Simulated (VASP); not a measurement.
Input of a VASP 6.6.1 run:

File INCAR:

```
PREC = Accurate ; ENCUT = 500
EDIFF = 1E-6 ; ISMEAR = 0
SIGMA = 0.2 ; LREAL = F
LASPH = T ; NELM = 120
ALGO = Normal ; ISIF = 2
LWAVE = F ; LCHARG = T
GGA = PE ; LELF = T
LVHAR = T ; NBANDS = 22
GGA_COMPAT = F
```

File KPOINTS:

```
Automatic mesh
0
Gamma
  4 4 4
```

Contents of POSCAR:

```
GaAs3
1.0
    4.2808125960      0.0000000000      0.0000000000
    0.0000000000      4.2808125960      0.0000000000
    0.0000000000      0.0000000000      4.2808125960
Ga As
1 3
Direct
    0.0000000000      0.0000000000      0.0000000000
    0.0000000000      0.5000000000      0.5000000000
    0.5000000000      0.0000000000      0.5000000000
    0.5000000000      0.5000000000      0.0000000000
```

Potentials or basis: VASP PAW PBE potentials, release 64 (Ga_d, As).

The run is started by

```bash
$ cat potpaw_PBE.64/Ga_d/POTCAR potpaw_PBE.64/As/POTCAR > POTCAR
$ mpirun -np 1 vasp_std > vasp.out
```

(1) What does it give for the band gap on the k mesh?

(2) Estimate the pressure.

Answers

(1) zero (bands 14 and 15 overlap by 5.24 eV).

(2) 0.2 GPa.

Caveat: the k points lie up to 0.37 Å⁻¹ apart, too coarse for converged energies and pressures of a metal.

Time and hardware: the PBE single point behind this (4 atoms in its input) took 9.6 s of wall time on one MPI rank of Intel Xeon Platinum 8488C (Sapphire Rapids). The host was shared, so the time is rough.
